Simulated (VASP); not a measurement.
The system is Gd.

```
Gd
1.0
     3.48415    0.00000    0.00000
    -1.74208    3.01737    0.00000
     0.00000    0.00000    5.58672
Gd
2
Direct
  0.33333 0.66667 0.25000
  0.66667 0.33333 0.75000
```

Base run:

* Program: VASP 6.6.1
* Functional: LDA
* Potentials or basis: VASP PAW PBE potentials, release 64 (Gd)
* Cutoff: 520 eV
* k mesh: 10 × 10 × 6
* Occupations: methfessel-paxton, width 0.01 eV
* Spin: collinear spin, ferromagnetic start
* Starting moments: [7.214, 7.214] μB

Its results: pressure 0.1 GPa; net moment 14.72 μB per cell; site moments Gd +6.91 μB.

Problem. The run is repeated on the same cell with these changes: occupations from methfessel-paxton, width 0.01 eV to methfessel-paxton, width 0.3 eV. What comes out?

Solution. Pressure -1.1 GPa; net moment 14.60 μB per cell; site moments Gd +6.90 μB.

Caveats: the PAW data sets were made with another functional, which shifts forces and pressure a little.

Timing: of two timed runs behind this (LDA single point; inputs of 2 atoms), the shorter took 8.4 min of wall time and the longer 10 min, on one MPI rank of AMD EPYC 7R43 (Zen 3) or Intel Xeon 6975P-C (Granite Rapids). The hosts were shared with other jobs, which can slow a run.
